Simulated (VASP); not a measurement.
# Hg2O (P-3m1) in VASP: relaxation of cell and atoms with PBE

Aim: the relaxation of cell and atoms of Hg2O with PBE.

Everything below comes from runs of VASP 6.6.1. Logs are shortened: lines on timing, memory, paths and dates and some standing lists are left out, and cuts for length are marked.

## 1. The cell of the first run

Symmetry: P-3m1, No. 164, trigonal system. Conventional cell: a = 3.670 Å, b = 3.670 Å, c = 4.661 Å, α = 90.00°, β = 90.00°, γ = 120.00°. Within 3.2 Å of Hg (site symmetry 3m) lie 3 O at 2.42 Å and 6 Hg at 3.15 Å. O (site symmetry -3m) has 6 Hg at 2.42 Å within 3.2 Å.

The cell was generated, and may not be a known phase.

## 2. Relaxation of cell and atoms, PBE

Contents of INCAR:

```
SYSTEM = Hg2O
  ALGO = Normal
  EDIFF = 1E-7
  EDIFFG = -0.08
  ENCUT = 600
  GGA = PE
  GGA_COMPAT = .FALSE.
  IBRION = 2
  ISIF = 3
  ISMEAR = 0
  LASPH = .TRUE.
  LCHARG = .FALSE.
  LREAL = .FALSE.
  LWAVE = .FALSE.
  NELM = 120
  NELMIN = 4
  NSW = 36
  PREC = Accurate
  SIGMA = 0.15
```

Contents of KPOINTS:

```
k-points
0
G
  4 4 3
  0 0 0
```

Contents of POSCAR:

```
Hg2O
1.0
    3.6703144600      0.0000000000      0.0000000000
   -1.8351572300      3.1785855600      0.0000000000
    0.0000000000      0.0000000000      4.6611586100
Hg O
2 1
Direct
    0.3333333300      0.6666666700      0.2500000000
    0.6666666700      0.3333333300      0.7500000000
    0.0000000000      0.0000000000      0.0000000000
```

Potentials or basis: VASP PAW PBE potentials, release 64 (Hg, O).

Launch:

```console
$ cat potpaw_PBE.64/Hg/POTCAR potpaw_PBE.64/O/POTCAR > POTCAR
$ mpirun -np 1 vasp_std > vasp.out
```

OUTCAR:

```text
SYSTEM = Hg2O
   EDIFF = 1E-7
   EDIFFG = -0.08
   ENCUT = 600
   GGA = PE
   IBRION = 2
   ISIF = 3
   ISMEAR = 0
   LASPH = .TRUE.
   LREAL = .FALSE.
   NELM = 120
   NELMIN = 4
   NSW = 36
   PREC = Accurate

 ion  position               nearest neighbor table
   1  0.333  0.667  0.250-   3 2.42   3 2.42   3 2.42   2 3.15   2 3.15   2 3.15   2 3.15   2 3.15
                             2 3.15
   2  0.667  0.333  0.750-   3 2.42   3 2.42   3 2.42   1 3.15   1 3.15   1 3.15   1 3.15   1 3.15
                             1 3.15
   3  0.000  0.000  0.000-   1 2.42   2 2.42   1 2.42   2 2.42   2 2.42   1 2.42

  LATTYP: Found a hexagonal cell.
 ALAT       =     3.6703144600
 C/A-ratio  =     1.2699616506

  Lattice vectors:

 A1 = (   3.6703144600,   0.0000000000,   0.0000000000)
 A2 = (  -1.8351572300,   3.1785855600,   0.0000000000)
 A3 = (   0.0000000000,   0.0000000000,   4.6611586100)

Analysis of symmetry for initial positions (statically):
=====================================================================
 Subroutine PRICEL returns:
 Original cell was already a primitive cell.

 Routine SETGRP: Setting up the symmetry group for a
 hexagonal supercell.

 Subroutine GETGRP returns: Found 12 space group operations
 (whereof 12 operations were pure point group operations)
 out of a pool of 24 trial point group operations.

The static configuration has the point symmetry D_3d.

Analysis of symmetry for dynamics (positions and initial velocities):
=====================================================================
 Subroutine PRICEL returns:
 Original cell was already a primitive cell.

 Routine SETGRP: Setting up the symmetry group for a
 hexagonal supercell.

 Subroutine GETGRP returns: Found 12 space group operations
 (whereof 12 operations were pure point group operations)
 out of a pool of 24 trial point group operations.

The dynamic configuration has the point symmetry D_3d.

 Subroutine INISYM returns: Found 12 space group operations
 (whereof 12 operations are pure point group operations),
 and found     1 'primitive' translations

----------------------------------------------------------------------------------------

                                     Primitive cell

  volume of cell :      54.3790

  direct lattice vectors                    reciprocal lattice vectors
     3.670314460  0.000000000  0.000000000     0.272456219  0.157302671  0.000000000
    -1.835157230  3.178585560  0.000000000     0.000000000  0.314605343  0.000000000
     0.000000000  0.000000000  4.661158610     0.000000000  0.000000000  0.214538934

  length of vectors
     3.670314460  3.670314458  4.661158610     0.314605343  0.314605343  0.214538934

  position of ions in fractional coordinates (direct lattice)
     0.333333330  0.666666670  0.250000000
     0.666666670  0.333333330  0.750000000
     0.000000000  0.000000000  0.000000000

  ion indices of the primitive-cell ions
   primitive index   ion index
                 1           1
                 2           2
                 3           3

----------------------------------------------------------------------------------------

 KPOINTS: k-points

Automatic generation of k-mesh.
 Grid dimensions read from file:
 generate k-points for:    4    4    3

 Generating k-lattice:

  Cartesian coordinates                     Fractional coordinates (reciprocal lattice)
     0.068114055  0.039325668  0.000000000     0.250000000  0.000000000  0.000000000
     0.000000000  0.078651336  0.000000000     0.000000000  0.250000000  0.000000000
     0.000000000  0.000000000  0.071512978     0.000000000  0.000000000  0.333333333

  Length of vectors
     0.078651336  0.078651336  0.071512978

  Shift w.r.t. Gamma in fractional coordinates (k-lattice)
     0.000000000  0.000000000  0.000000000

 Subroutine IBZKPT returns following result:
 ===========================================

 Found      9 irreducible k-points:

 Following reciprocal coordinates:
            Coordinates               Weight
  0.000000  0.000000  0.000000      1.000000
  0.250000  0.000000  0.000000      6.000000
  0.500000  0.000000  0.000000      3.000000
  0.250000  0.250000  0.000000      6.000000
  0.000000  0.000000  0.333333      2.000000
  0.250000  0.000000  0.333333      6.000000
  0.000000  0.250000  0.333333      6.000000
  0.500000  0.000000  0.333333      6.000000
  0.250000  0.250000  0.333333     12.000000
   k-points           NKPTS =      9   k-points in BZ     NKDIM =      9   number of bands    NBANDS=     19
   number of dos      NEDOS =    301   number of ions     NIONS =      3
   total plane-waves  NPLWV =  36000
   dimension x,y,z NGX =    30 NGY =   30 NGZ =   40
   dimension x,y,z NGXF=    60 NGYF=   60 NGZF=   80
   ions per type =               2   1
   NGX,Y,Z   is equivalent  to a cutoff of  13.59, 13.59, 14.27 a.u.
   NGXF,Y,Z  is equivalent  to a cutoff of  27.18, 27.18, 28.53 a.u.
 SYSTEM =  Hg2O
   PREC   = accura    normal or accurate (medium, high low for compatibility)
   ISTART =      0    job   : 0-new  1-cont  2-samecut
   ICHARG =      2    charge: 1-file 2-atom 10-const
   ISPIN  =      1    spin polarized calculation?
   LNONCOLLINEAR =      F non collinear calculations
   LSORBIT =      F    spin-orbit coupling
   LASPH  =      T    aspherical Exc in radial PAW
   ENCUT  =  600.0 eV  44.10 Ry    6.64 a.u.   7.33  7.33  9.31*2*pi/ulx,y,z
   NELM   =    120;   NELMIN=  4; NELMDL= -5     # of ELM steps
   EDIFF  = 0.1E-06   stopping-criterion for ELM
   LREAL  =      F    real-space projection
   EDIFFG = -.8E-01   stopping-criterion for IOM
   NSW    =     36    number of steps for IOM
   IBRION =      2    ionic relax: 0-MD 1-quasi-New 2-CG
   NFREE  =      1    steps in history (QN), initial steepest desc. (CG)
   ISIF   =      3    stress and relaxation
   ISYM   =      2    0-nonsym 1-usesym 2-fastsym
   POTIM  = 0.5000    time-step for ionic-motion
   TEBEG  =    0.0;   TEEND  =   0.0 temperature during run
   PSTRESS=    0.0 pullay stress
   NELECT =      30.0000    total number of electrons
   NUPDOWN=      -1.0000    fix difference up-down
   EMIN   =  10.00;   EMAX   =-10.00  energy-range for DOS
   EFERMI =   0.00;   METHOD = LEGACY
   ISMEAR =     0;   SIGMA  =   0.15  broadening in eV -4-tet -1-fermi 0-gaus
   EFERMI_NEDOS =   21; number of points for ismear=-14 and -15
   IALGO  =     38    algorithm
   IMIX   =      4    mixing-type and parameters
     AMIX     =   0.40;   BMIX     =  1.00
     AMIX_MAG =   1.60;   BMIX_MAG =  1.00
  volume/ion in A,a.u.               =      18.13       122.32
  Fermi-wavevector in a.u.,A,eV,Ry     =   1.342677  2.537292 24.528333  1.802782
  Thomas-Fermi vector in A             =   2.470812
   LORBIT       =      0    0 simple, 1 ext, 2 COOP (PROOUT), +10 PAW based schemes
   GGA     = PE    functional components
   LHFCALC =     F    Hartree Fock is set to
   AEXX    =    0.0000 exact exchange contribution
   IVDW    =     0    specifies the selected vdW correction
   LEPSILON=     F    determine dielectric tensor
   LRPA    =     F    only Hartree local field effects (RPA)
 conjugate gradient relaxation of ions
 non-spin polarized calculation
 Gauss-broadening in eV      SIGMA  =   0.15
  energy-cutoff  :      600.00
  volume of cell :       54.38
 maximum number of plane-waves:      1836
 NGX is ok and might be reduce to    30

--------------------------------------- Ionic step        1  -------------------------------------------

 number of electron      29.9999999 magnetization

 Free energy of the ion-electron system (eV)
  ---------------------------------------------------
  ext. energy  EPLUGINS =         0.00000000
  ---------------------------------------------------
  free energy    TOTEN  =        -5.17637979 eV

  energy without entropy =       -5.16572491  energy(sigma->0) =       -5.17105235

------------------------ aborting loop because EDIFF is reached ----------------------------------------

  FORCE on cell =-STRESS in cart. coord.  units (eV):
  Direction    XX          YY          ZZ          XY          YZ          ZX
  --------------------------------------------------------------------------------------
  -------------------------------------------------------------------------------------
  Total        1.8894042      1.8894041      2.0549365     -0.0000000      0.0000000      0.0000000
  in kB       55.6678420     55.6678419     60.5449490     -0.0000000      0.0000000      0.0000000
  external PRESSURE =      57.2935443 kB  Pullay stress =       0.0000000 kB
[... 92 lines left out ...]
  FREE ENERGIE OF THE ION-ELECTRON SYSTEM (eV)
  ---------------------------------------------------
  free  energy   TOTEN  =        -5.3755335758 eV

  energy  without entropy=       -5.3709011142  energy(sigma->0) =       -5.37321735

[... ionic steps 4 to 7 ...]

--------------------------------------- Ionic step        8  -------------------------------------------

 number of electron      30.0000000 magnetization

------------------------ aborting loop because EDIFF is reached ----------------------------------------

  FORCE on cell =-STRESS in cart. coord.  units (eV):
  Direction    XX          YY          ZZ          XY          YZ          ZX
  --------------------------------------------------------------------------------------
  -------------------------------------------------------------------------------------
  Total        0.2459712      0.2459712      0.3040444      0.0000000      0.0000000      0.0000000
  in kB        7.2928552      7.2928552      9.0146794      0.0000000      0.0000000      0.0000000
  external PRESSURE =       7.8667966 kB  Pullay stress =       0.0000000 kB
[... 59 lines left out ...]
  energy  without entropy=       -5.5321277064  energy(sigma->0) =       -5.53505757

--------------------------------------- Ionic step       10  -------------------------------------------

 number of electron      30.0000002 magnetization

 Free energy of the ion-electron system (eV)
  ---------------------------------------------------
  ext. energy  EPLUGINS =         0.00000000
  ---------------------------------------------------
  free energy    TOTEN  =        -5.54172191 eV

  energy without entropy =       -5.53581641  energy(sigma->0) =       -5.53876916

 E-fermi :   1.9247     XC(G=0): -10.9655

 val. band max:        1.7209159827   @ k =   0.2500   0.2500   0.3333
 cond. band min:       2.0239516187   @ k =   0.0000   0.0000   0.3333
 fundamental gap:      0.3030356360
 Fermi energy:         1.9246913803

 k-point     1 :       0.0000    0.0000    0.0000
  band No.  band energies     occupation
      1     -15.0224      2.00000
      2      -5.1360      2.00000
      3      -4.4014      2.00000
      4      -4.4014      2.00000
      5      -4.3376      2.00000
      6      -4.3077      2.00000
[... 11 lines left out ...]
     18      11.9588      0.00000
     19      11.9588      0.00000
[... 204 lines left out ...]
  FREE ENERGIE OF THE ION-ELECTRON SYSTEM (eV)
  ---------------------------------------------------
  free  energy   TOTEN  =        -5.5417219102 eV

  energy  without entropy=       -5.5358164070  energy(sigma->0) =       -5.53876916

 reached required accuracy - stopping structural energy minimisation
```

Run time: 2.3 min. Hardware: 1 thread of Intel Xeon (Emerald Rapids), shared host; peak memory 0.2 GiB.

What came out:

```
Free energy                           : -5.5417 eV
Relaxed volume                        : 18.16 Å³/atom
Relaxed cell                          : a = 3.536 Å, b = 3.536 Å, c = 5.031 Å, α = 90.00°, β = 90.00°, γ = 120.00°
Space group after relaxing (to 0.1 Å) : P-3m1 (No. 164)
Energy gained by relaxing             : 121.8 meV/atom
Ionic steps                           : 10
Pressure after relaxing               : 0.0 GPa
Largest force after relaxing          : 0.031 eV/Å
Band gap on the k mesh                : 0.30 eV (least direct gap 1.01 eV)
```

Forces in eV/Å, atoms in the order of the input:
```
Hg   0.000  0.000  0.031
Hg   0.000  0.000 -0.031
O    0.000  0.000  0.000
```

The path:
```tsv
step	energy change (eV)	largest force (eV/Å)	pressure (GPa)	volume (Å³)
1	0.0000	1.6848	5.73	54.38
2	-0.1982	0.5653	-3.52	59.64
3	-0.1992	0.6316	-3.04	59.24
4	-0.2892	0.4060	-2.14	57.39
5	-0.3404	0.1216	-0.02	54.98
6	-0.3404	0.0946	-0.12	55.07
7	-0.3520	0.0488	0.09	54.81
8	-0.3641	0.0715	0.79	54.04
9	-0.3616	0.0368	-1.15	55.20
10	-0.3653	0.0309	0.04	54.47
```

Final structure:
```
Hg O
1.0
     3.53579    0.00000    0.00000
    -1.76790    3.06209    0.00000
     0.00000    0.00000    5.03064
Hg O
2 1
Direct
  0.33333 0.66667 0.28806
  0.66667 0.33333 0.71194
  0.00000 0.00000 0.00000
```

Levels at points of the mesh, in eV from the valence-band top:
| k point | band 11 | band 12 | band 13 | band 14 | band 15 | band 16 | band 17 | band 18 | band 19 |
| --- | --- | --- | --- | --- | --- | --- | --- | --- | --- |
| (0.00, 0.00, 0.00) | -5.11 | -5.11 | -2.87 | -0.57 | -0.57 | 3.37 | 3.84 | 10.24 | 10.24 |
| (0.50, 0.00, 0.00) | -4.64 | -3.79 | -1.67 | -1.40 | -0.23 | 0.78 | 3.81 | 7.46 | 8.28 |

Caveat: the k points lie up to 0.51 Å⁻¹ apart in the final cell; spin-orbit coupling is left out, which moves the levels of the heavy elements.
